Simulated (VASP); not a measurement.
# BaTiO3 (Pm-3m) in VASP: single point with PBE+U

Aim: the single point of BaTiO3 with PBE+U.

All numbers are computed with VASP 6.6.1; they aren't measurements. Logs are shortened: lines on timing, memory, paths and dates and some standing lists are left out, and cuts for length are marked.

## (1) The cell of the first run

Symmetry: Pm-3m, No. 221, cubic system. The conventional cell has a = 4.091 Å, b = 4.091 Å, c = 4.091 Å, α = 90.00°, β = 90.00°, γ = 90.00°. Within 3.8 Å of Ba (site symmetry m-3m) lie 12 O at 2.89 Å and 8 Ti at 3.54 Å. Within 2.7 Å of Ti (site symmetry m-3m) lie 6 O at 2.05 Å. Within 2.7 Å of O (site symmetry 4/mmm) lie 2 Ti at 2.05 Å. O (site symmetry 4/mmm) has 2 Ti at 2.05 Å within 2.7 Å.

## (2) Single point, PBE+U

The input, INCAR:

```
PREC     = Accurate       # precision mode
ENCUT    = 600            # plane-wave cutoff, eV
EDIFF    = 1E-6           # SCF threshold, eV
ISMEAR   = -1             # smearing method
SIGMA    = 0.1            # smearing width, eV
LREAL    = False          # projectors in reciprocal space
LASPH    = True           # aspherical terms in the spheres
NELM     = 200            # most SCF steps
ALGO     = Normal         # electronic algorithm
ISIF     = 2              # what is computed and relaxed
LWAVE    = False          # write WAVECAR
LCHARG   = False          # write CHGCAR
LMAXMIX  = 4              # l up to which the mixer works
LDAU     = True           # DFT+U
LDAUTYPE = 1            
LDAUL    = -1 2 -1        # shell
LDAUU    = 0 5.3 0        # U, eV
LDAUJ    = 0 0.55 0     
LDAUPRINT= 1            
GGA      = PE             # functional
NBANDS   = 51             # bands
GGA_COMPAT= False
```

The input, KPOINTS:

```
regular mesh
0
Gamma
  3 6 6
```

The input, POSCAR:

```
BaTiO3
1.0
    8.1819239500      0.0000000000      0.0000000000
    0.0000000000      4.0909619700      0.0000000000
    0.0000000000      0.0000000000      4.0909619700
Ba Ti O
2 2 6
Direct
    0.0000000000      0.0000000000      0.0000000000
    0.5000000000      0.0000000000      0.0000000000
    0.2500000000      0.5000000000      0.5000000000
    0.7500000000      0.5000000000      0.5000000000
    0.2500000000      0.5000000000      0.0000000000
    0.7500000000      0.5000000000      0.0000000000
    0.0000000000      0.5000000000      0.5000000000
    0.5000000000      0.5000000000      0.5000000000
    0.2500000000      0.0000000000      0.5000000000
    0.7500000000      0.0000000000      0.5000000000
```

Potentials or basis: VASP PAW PBE potentials, release 64 (Ba_sv, Ti_sv, O).

Launch:

```sh
cat potpaw_PBE.64/Ba_sv/POTCAR potpaw_PBE.64/Ti_sv/POTCAR potpaw_PBE.64/O/POTCAR > POTCAR
mpirun -np 1 vasp_std > vasp.out
```

OUTCAR:

```text
PREC = Accurate
   ENCUT = 600
   EDIFF = 1E-6
   ISMEAR = -1
   LREAL = False
   LASPH = True
   NELM = 200
   ISIF = 2
   GGA = PE

 ion  position               nearest neighbor table
   1  0.000  0.000  0.000-   7 2.89   7 2.89   7 2.89   7 2.89  10 2.89   6 2.89   9 2.89  10 2.89
                             5 2.89   6 2.89   5 2.89   9 2.89   3 3.54   4 3.54   4 3.54   4 3.54
   2  0.500  0.000  0.000-   8 2.89   8 2.89   8 2.89   8 2.89  10 2.89   6 2.89   9 2.89  10 2.89
                             5 2.89   6 2.89   5 2.89   9 2.89   3 3.54   4 3.54   4 3.54   4 3.54
   3  0.250  0.500  0.500-   5 2.05   9 2.05   5 2.05   9 2.05   8 2.05   7 2.05   1 3.54   2 3.54
                             1 3.54   1 3.54   2 3.54   2 3.54   1 3.54   2 3.54
   4  0.750  0.500  0.500-   6 2.05  10 2.05   6 2.05  10 2.05   8 2.05   7 2.05   1 3.54   2 3.54
                             1 3.54   1 3.54   2 3.54   2 3.54   1 3.54   2 3.54
   5  0.250  0.500  0.000-   3 2.05   3 2.05   1 2.89   2 2.89   1 2.89   2 2.89
   6  0.750  0.500  0.000-   4 2.05   4 2.05   1 2.89   2 2.89   1 2.89   2 2.89
   7  0.000  0.500  0.500-   3 2.05   4 2.05   1 2.89   1 2.89   1 2.89   1 2.89
   8  0.500  0.500  0.500-   3 2.05   4 2.05   2 2.89   2 2.89   2 2.89   2 2.89
   9  0.250  0.000  0.500-   3 2.05   3 2.05   1 2.89   1 2.89   2 2.89   2 2.89
  10  0.750  0.000  0.500-   4 2.05   4 2.05   1 2.89   1 2.89   2 2.89   2 2.89

  LATTYP: Found a simple tetragonal cell.
 ALAT       =     4.0909619700
 C/A-ratio  =     2.0000000024

  Lattice vectors:

 A1 = (   0.0000000000,   4.0909619700,   0.0000000000)
 A2 = (   0.0000000000,   0.0000000000,   4.0909619700)
 A3 = (   8.1819239500,   0.0000000000,   0.0000000000)

Analysis of symmetry for initial positions (statically):
=====================================================================
 Subroutine PRICEL returns following result:

  LATTYP: Found a simple cubic cell.
 ALAT       =     4.0909619750

  Lattice vectors:

 A1 = (   4.0909619750,   0.0000000000,   0.0000000000)
 A2 = (   0.0000000000,   4.0909619700,   0.0000000000)
 A3 = (   0.0000000000,   0.0000000000,   4.0909619700)

   2 primitive cells build up your supercell.

 Routine SETGRP: Setting up the symmetry group for a
 simple tetragonal supercell.

 Subroutine GETGRP returns: Found 16 space group operations
 (whereof 16 operations were pure point group operations)
 out of a pool of 16 trial point group operations.

The static configuration has the point symmetry D_4h.

Analysis of symmetry for dynamics (positions and initial velocities):
=====================================================================
 Subroutine PRICEL returns following result:

  LATTYP: Found a simple cubic cell.
 ALAT       =     4.0909619750

  Lattice vectors:

 A1 = (   4.0909619750,   0.0000000000,   0.0000000000)
 A2 = (   0.0000000000,   4.0909619700,   0.0000000000)
 A3 = (   0.0000000000,   0.0000000000,   4.0909619700)

   2 primitive cells build up your supercell.

 Routine SETGRP: Setting up the symmetry group for a
 simple tetragonal supercell.

 Subroutine GETGRP returns: Found 16 space group operations
 (whereof 16 operations were pure point group operations)
 out of a pool of 16 trial point group operations.

The dynamic configuration has the point symmetry D_4h.

 Subroutine INISYM returns: Found 16 space group operations
 (whereof 16 operations are pure point group operations),
 and found     2 'primitive' translations

----------------------------------------------------------------------------------------

[... 144 lines left out ...]
 -0.0000 -0.0000 -0.0000  0.0976  0.0000
 -0.0000  0.0000  0.0000  0.0000  0.2234

spin component  2

  0.0976  0.0000  0.0000 -0.0000 -0.0000
  0.0000  0.0976  0.0000 -0.0000  0.0000
  0.0000  0.0000  0.2234 -0.0000  0.0000
 -0.0000 -0.0000 -0.0000  0.0976  0.0000
 -0.0000  0.0000  0.0000  0.0000  0.2234

 occupancies and eigenvectors

  o =  0.0976  v =  0.0000  1.0000 -0.0000  0.0000  0.0000  0.0000  0.0000  0.0000  0.0000  0.0000      0.0000  0.0000  0.0000  0.0000  0.0000  0.0000  0.0000  0.0000  0.0000  0.0000
  o =  0.0976  v =  0.0000  0.0000  0.0000  0.0000  0.0000  0.0000  1.0000 -0.0000  0.0000  0.0000      0.0000  0.0000  0.0000  0.0000  0.0000  0.0000  0.0000  0.0000  0.0000  0.0000
  o =  0.0976  v =  0.0000 -0.0000  0.0000  1.0000 -0.0000  0.0000  0.0000  0.0000  0.0000  0.0000      0.0000  0.0000  0.0000  0.0000  0.0000  0.0000  0.0000  0.0000  0.0000  0.0000
  o =  0.0976  v =  0.0000  0.0000  0.0000  0.0000  0.0000  0.0000 -0.0000  0.0000  1.0000 -0.0000      0.0000  0.0000  0.0000  0.0000  0.0000  0.0000  0.0000  0.0000  0.0000  0.0000
  o =  0.0976  v =  1.0000  0.0000  0.0000  0.0000  0.0000  0.0000  0.0000  0.0000  0.0000  0.0000      0.0000  0.0000  0.0000  0.0000  0.0000  0.0000  0.0000  0.0000  0.0000  0.0000
  o =  0.0976  v =  0.0000  0.0000  0.0000  0.0000  0.0000  1.0000  0.0000  0.0000  0.0000  0.0000      0.0000  0.0000  0.0000  0.0000  0.0000  0.0000  0.0000  0.0000  0.0000  0.0000
  o =  0.2234  v =  0.0000  0.0000  0.0000  0.0000  0.0000  0.0000  0.0000  0.5000 -0.0000 -0.8660      0.0000  0.0000  0.0000  0.0000  0.0000  0.0000  0.0000  0.0000  0.0000  0.0000
  o =  0.2234  v =  0.0000  0.0000  0.5000 -0.0000 -0.8660  0.0000  0.0000  0.0000  0.0000  0.0000      0.0000  0.0000  0.0000  0.0000  0.0000  0.0000  0.0000  0.0000  0.0000  0.0000
  o =  0.2234  v =  0.0000  0.0000  0.0000  0.0000  0.0000  0.0000 -0.0000  0.8660  0.0000  0.5000      0.0000  0.0000  0.0000  0.0000  0.0000  0.0000  0.0000  0.0000  0.0000  0.0000
  o =  0.2234  v =  0.0000 -0.0000  0.8660  0.0000  0.5000  0.0000  0.0000  0.0000  0.0000  0.0000      0.0000  0.0000  0.0000  0.0000  0.0000  0.0000  0.0000  0.0000  0.0000  0.0000

atom =   4  type =  2  l = 2

 onsite density matrix

spin component  1

  0.0976  0.0000  0.0000 -0.0000 -0.0000
  0.0000  0.0976  0.0000  0.0000  0.0000
  0.0000  0.0000  0.2234  0.0000  0.0000
 -0.0000  0.0000  0.0000  0.0976 -0.0000
 -0.0000  0.0000  0.0000 -0.0000  0.2234

spin component  2

  0.0976  0.0000  0.0000 -0.0000 -0.0000
  0.0000  0.0976  0.0000  0.0000  0.0000
  0.0000  0.0000  0.2234  0.0000  0.0000
 -0.0000  0.0000  0.0000  0.0976 -0.0000
 -0.0000  0.0000  0.0000 -0.0000  0.2234

 occupancies and eigenvectors

  o =  0.0976  v =  0.0000 -1.0000 -0.0000 -0.0000 -0.0000  0.0000  0.0000  0.0000  0.0000  0.0000      0.0000  0.0000  0.0000  0.0000  0.0000  0.0000  0.0000  0.0000  0.0000  0.0000
  o =  0.0976  v =  0.0000  0.0000  0.0000  0.0000  0.0000  0.0000 -1.0000 -0.0000 -0.0000 -0.0000      0.0000  0.0000  0.0000  0.0000  0.0000  0.0000  0.0000  0.0000  0.0000  0.0000
  o =  0.0976  v =  1.0000  0.0000  0.0000  0.0000  0.0000  0.0000  0.0000  0.0000  0.0000  0.0000      0.0000  0.0000  0.0000  0.0000  0.0000  0.0000  0.0000  0.0000  0.0000  0.0000
  o =  0.0976  v =  0.0000  0.0000  0.0000  0.0000  0.0000  1.0000  0.0000  0.0000  0.0000  0.0000      0.0000  0.0000  0.0000  0.0000  0.0000  0.0000  0.0000  0.0000  0.0000  0.0000
  o =  0.0976  v =  0.0000 -0.0000 -0.0000  1.0000  0.0000  0.0000  0.0000  0.0000  0.0000  0.0000      0.0000  0.0000  0.0000  0.0000  0.0000  0.0000  0.0000  0.0000  0.0000  0.0000
  o =  0.0976  v =  0.0000  0.0000  0.0000  0.0000  0.0000  0.0000 -0.0000 -0.0000  1.0000  0.0000      0.0000  0.0000  0.0000  0.0000  0.0000  0.0000  0.0000  0.0000  0.0000  0.0000
  o =  0.2234  v =  0.0000  0.0000  0.0000  0.0000  0.0000  0.0000 -0.0000  0.5000  0.0000 -0.8660      0.0000  0.0000  0.0000  0.0000  0.0000  0.0000  0.0000  0.0000  0.0000  0.0000
  o =  0.2234  v =  0.0000 -0.0000  0.5000  0.0000 -0.8660  0.0000  0.0000  0.0000  0.0000  0.0000      0.0000  0.0000  0.0000  0.0000  0.0000  0.0000  0.0000  0.0000  0.0000  0.0000
  o =  0.2234  v =  0.0000 -0.0000  0.8660  0.0000  0.5000  0.0000  0.0000  0.0000  0.0000  0.0000      0.0000  0.0000  0.0000  0.0000  0.0000  0.0000  0.0000  0.0000  0.0000  0.0000
  o =  0.2234  v =  0.0000  0.0000  0.0000  0.0000  0.0000  0.0000 -0.0000  0.8660  0.0000  0.5000      0.0000  0.0000  0.0000  0.0000  0.0000  0.0000  0.0000  0.0000  0.0000  0.0000

 number of electron      79.9999984 magnetization

 Free energy of the ion-electron system (eV)
  ---------------------------------------------------
  ext. energy  EPLUGINS =         0.00000000
  ---------------------------------------------------
  free energy    TOTEN  =       -73.75052387 eV

  energy without entropy =      -73.75050920  energy(sigma->0) =      -73.75051653

 E-fermi :   4.6176     XC(G=0): -10.9281

 val. band max:        3.5053698685   @ k =   0.0000   0.5000   0.5000
 cond. band min:       5.6576277011   @ k =   0.0000   0.0000   0.0000
 fundamental gap:      2.1522578327
 Fermi energy:         4.6176339402

 k-point     1 :       0.0000    0.0000    0.0000
  band No.  band energies     occupation
      1     -54.7614      2.00000
      2     -54.7608      2.00000
      3     -30.9115      2.00000
      4     -30.8809      2.00000
      5     -30.8809      2.00000
      6     -30.8809      2.00000
[... 1069 lines left out ...]
     50      10.4750      0.00000
     51      10.4750      0.00000

------------------------ aborting loop because EDIFF is reached ----------------------------------------

  FORCE on cell =-STRESS in cart. coord.  units (eV):
  Direction    XX          YY          ZZ          XY          YZ          ZX
  --------------------------------------------------------------------------------------
  -------------------------------------------------------------------------------------
  Total       -2.9352771     -2.9357603     -2.9357603      0.0000000      0.0000000     -0.0000000
  in kB      -34.3441970    -34.3498503    -34.3498503      0.0000000      0.0000000     -0.0000000
  external PRESSURE =     -34.3479659 kB  Pullay stress =       0.0000000 kB

 VOLUME and BASIS-vectors are now :
 -----------------------------------------------------------------------------
  energy-cutoff  :      600.00
  volume of cell :      136.93
      direct lattice vectors                 reciprocal lattice vectors
     8.181923950  0.000000000  0.000000000     0.122220642  0.000000000  0.000000000
     0.000000000  4.090961970  0.000000000     0.000000000  0.244441285  0.000000000
     0.000000000  0.000000000  4.090961970     0.000000000  0.000000000  0.244441285

 POSITION                                       TOTAL-FORCE (eV/Angst)
 -----------------------------------------------------------------------------------
      0.00000      0.00000      0.00000         0.000000     -0.000000      0.000000
      4.09096      0.00000      0.00000         0.000000     -0.000000      0.000000
      2.04548      2.04548      2.04548         0.000000     -0.000000      0.000000
      6.13644      2.04548      2.04548         0.000000     -0.000000     -0.000000
      2.04548      2.04548      0.00000         0.000000     -0.000000      0.000000
      6.13644      2.04548      0.00000         0.000000      0.000000      0.000000
      0.00000      2.04548      2.04548        -0.000000     -0.000000      0.000000
      4.09096      2.04548      2.04548        -0.000000     -0.000000      0.000000
      2.04548      0.00000      2.04548        -0.000000     -0.000000      0.000000
      6.13644      0.00000      2.04548        -0.000000      0.000000     -0.000000
 -----------------------------------------------------------------------------------
    total drift:                                0.000000     -0.000000     -0.000000

  FREE ENERGIE OF THE ION-ELECTRON SYSTEM (eV)
  ---------------------------------------------------
  free  energy   TOTEN  =       -73.7505238701 eV

  energy  without entropy=      -73.7505091983  energy(sigma->0) =      -73.75051653
```

Wall time 6.3 min (1 thread of Oxide Virtual Turin-like, shared host); peak memory 0.34 GiB.

What came out:

* Free energy: -73.7505 eV
* Pressure: -3.4 GPa
* Band gap on the k mesh: 2.15 eV

Eigenvalues of the final occupation matrices:
```csv
site,spin,trace,eigenvalues
site 3 d,1,0.74,0.10 0.10 0.10 0.22 0.22
site 3 d,2,0.74,0.10 0.10 0.10 0.22 0.22
site 4 d,1,0.74,0.10 0.10 0.10 0.22 0.22
site 4 d,2,0.74,0.10 0.10 0.10 0.22 0.22
```

Caveat: the cell stands under tension; spin-orbit coupling is left out, which moves the levels of the heavy elements.
